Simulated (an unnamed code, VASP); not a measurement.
# GaN in VASP and in the unnamed code

INCAR

```
  PREC = Accurate
  ENCUT = 520
  EDIFF = 1E-6
  ISMEAR = 0
  SIGMA = 0.05
  LREAL = False
  LASPH = True
  NELM = 100
  ALGO = Normal
  ISIF = 2
  LWAVE = False
  LCHARG = False
  GGA = CA
  NBANDS = 46
```

Contents of KPOINTS:

```
Automatic mesh
0
Gamma
  6 6 6
```

The input POSCAR:

```
GaN
1.0
    5.1049014209      0.0078483290      0.2261428592
   -0.0078483290     -4.0697651184     -0.0686800096
   -0.2261428592     -0.0686800096     -4.3992459713
Ga N
4 4
Direct
   -0.0113150955      0.5081611080      0.5008188595
    0.4961488283     -0.0211960280      0.4935965753
    0.5002303159      0.5008702256      0.0073740337
    0.0141499173      0.0007893679     -0.0069916048
    0.7681466393      0.7555144503      0.7512357821
    0.2631500565      0.2321254575      0.7460082876
    0.2237874663      0.7621529372      0.2540801600
    0.7457018719      0.2615824815      0.2538779066
```

Input for the unnamed code:

```yaml
crystal:
  lattice:
    - [5.1049014209, 0.007848329, 0.2261428592]
    - [-0.007848329, -4.0697651184, -0.0686800096]
    - [-0.2261428592, -0.0686800096, -4.3992459713]
  atoms:
    - { symbol: Ga, position: [-0.0113150955, 0.508161108, 0.5008188595] }
    - { symbol: Ga, position: [0.4961488283, -0.021196028, 0.4935965753] }
    - { symbol: Ga, position: [0.5002303159, 0.5008702256, 0.0073740337] }
    - { symbol: Ga, position: [0.0141499173, 0.0007893679, -0.0069916048] }
    - { symbol: "N", position: [0.7681466393, 0.7555144503, 0.7512357821] }
    - { symbol: "N", position: [0.2631500565, 0.2321254575, 0.7460082876] }
    - { symbol: "N", position: [0.2237874663, 0.7621529372, 0.25408016] }
    - { symbol: "N", position: [0.7457018719, 0.2615824815, 0.2538779066] }
basis:
  ecutwfc: 420
kpoints:
  mp_grid: { grid: [6, 6, 6] }
hamiltonian:
  xc: lda
scf:
  occupations: { method: gaussian, width: 0.05 }
output:
  forces: true
  stress: true
  eigenvalues: true
```

Change from the starting cell: all atoms moved at random (sigma 0.06 Å a component), cell strained at random (sigma 0.05).

Alike in both runs: task single point; functional LDA; k mesh 6 × 6 × 6; occupations gaussian, width 0.05 eV; no spin polarisation.

```csv
,VASP,unnamed code
version,VASP 6.6.1,unnamed code
potentials or method,"VASP PAW LDA potentials, release 64 (Ga_d, N), cutoff 520 eV","scalar-relativistic, plane waves, PAW"
valence electrons in the cell,72,72
```

VASP gave:

- gap on the k mesh at the Fermi level (eV): 0.92
- least direct gap on the mesh (eV): 0.92
- pressure (GPa): -2.4
- traceless stress, the component that is largest in VASP (GPa): -21.58
- rms of the force components (eV/Å): 1.083

Which values does the unnamed code return?

gap on the k mesh at the Fermi level (eV): 0.91; least direct gap on the mesh (eV): 0.91; pressure (GPa): -3.4; traceless stress, the component that is largest in VASP (GPa): -21.76; rms of the force components (eV/Å): 1.062.

LDA's correlation is that of Perdew and Zunger in VASP and of Perdew and Wang (1992) in the unnamed code. Atom by atom the forces differ by 0.026 eV/Å (rms over components).

How long it took:

- unnamed code: 6 s of wall time on 2 threads of an AMD EPYC 9R45 (Zen 5), started by `dft run input.yaml --threads 2 --pin off --max-ram 5120MiB --backend cpu --events-out ev --progress --plain --runs-dir out`.

Each run was timed once on a host shared with other jobs, which can slow it. A time includes anything else that the run computed. The unnamed code was a development build. These times show the scale of the cost.
